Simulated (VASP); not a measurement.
Here is a VASP 6.6.1 calculation.

INCAR

```
PREC = Accurate
ENCUT = 520
EDIFF = 1E-6
ISMEAR = 0
SIGMA = 0.05
LREAL = False
LASPH = True
NELM = 60
ALGO = Normal
ISIF = 2
LWAVE = False
LCHARG = False
GGA = PE
NBANDS = 36
```

Contents of KPOINTS:

```
regular mesh
0
Gamma
  12 12 2
```

Contents of POSCAR:

```
C
1.0
    2.5205457478      0.0462520145      0.0462520145
   -1.2202174544      2.1597306418      0.0169294123
    0.2280742143      0.2280742143     12.4291124965
C
12
Direct
    0.0000000000      0.0000000000      0.1868593266
    0.0000000000      0.0000000000      0.6868593266
    0.0000000000      0.0000000000      0.3131406734
    0.0000000000      0.0000000000      0.8131406734
    0.3333333333      0.6666666667      0.5207665411
    0.6666666667      0.3333333333      0.0207665411
    0.3333333333      0.6666666667      0.9792334589
    0.6666666667      0.3333333333      0.4792334589
    0.3333333333      0.6666666667      0.6450950823
    0.6666666667      0.3333333333      0.1450950823
    0.3333333333      0.6666666667      0.8549049177
    0.6666666667      0.3333333333      0.3549049177
```

Potentials or basis: VASP PAW PBE potentials, release 64 (C).

The run is started by

```console
$ cat potpaw_PBE.64/C/POTCAR > POTCAR
$ mpirun -np 1 vasp_std > vasp.out
```

Question: Estimate the largest force.

Answer: 0.202 eV/Å.

Question: Estimate the pressure.

Answer: 1.8 GPa.

Question: Predict the band gap on the k mesh.

Answer: 3.80 eV (least direct gap 4.69 eV).

Stress tensor (GPa, compression positive):
```
  1.75 -19.64 -17.73
-19.64   2.10 -17.70
-17.73 -17.70   1.63
```

A k mesh can miss the band edges.

Timing: the PBE single point behind this (12 atoms in its input) took 4 min (wall time) on one MPI rank of Intel Xeon Platinum 8488C (Sapphire Rapids). The host was shared with other jobs.
